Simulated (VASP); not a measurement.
AcSe:

```
Ac Se
1.0
     0.00000    3.11577    3.11577
     3.11577    0.00000    3.11577
     3.11577    3.11577    0.00000
Ac Se
1 1
Direct
  0.50000 0.50000 0.50000
  0.00000 0.00000 0.00000
```

Base run:

* Program: VASP 6.6.1
* Functional: PBEsol
* Dispersion: D3(BJ)
* Potentials or basis: VASP PAW PBE potentials, release 64 (Ac, Se)
* Cutoff: 500 eV
* k mesh: 8 × 8 × 8
* Occupations: gaussian, width 0.05 eV
* Spin: no spin polarisation

Its results: band gap on the k mesh zero (an odd number of electrons rules out a gap without spin polarisation); pressure -2.5 GPa.

Problem. The run is repeated on the same cell with these changes: dispersion from D3(BJ) to none. What comes out?

Solution. Band gap on the k mesh zero (an odd number of electrons rules out a gap without spin polarisation); pressure 0.0 GPa.

Dispersion adds attraction, which lowers the pressure at fixed volume and, as a term added to the energy, leaves the levels alone.

Caveats: the PAW data sets were made with another functional, which shifts forces and pressure a little; spin-orbit coupling is left out, which moves the levels of the heavy elements; an odd number of electrons without spin polarisation forces a metal; a magnetic or distorted state may lie lower.

Wall-clock times with 2 atoms in the input: PBEsol+D3(BJ) single point, 12 s; PBEsol single point, 13 s. They ran on one MPI rank of Intel Xeon 6975P-C (Granite Rapids). Launch command: `mpirun -np 1 vasp_std > vasp.out`. This isn't a like-for-like benchmark. The hosts were shared with other jobs, which can slow a run.
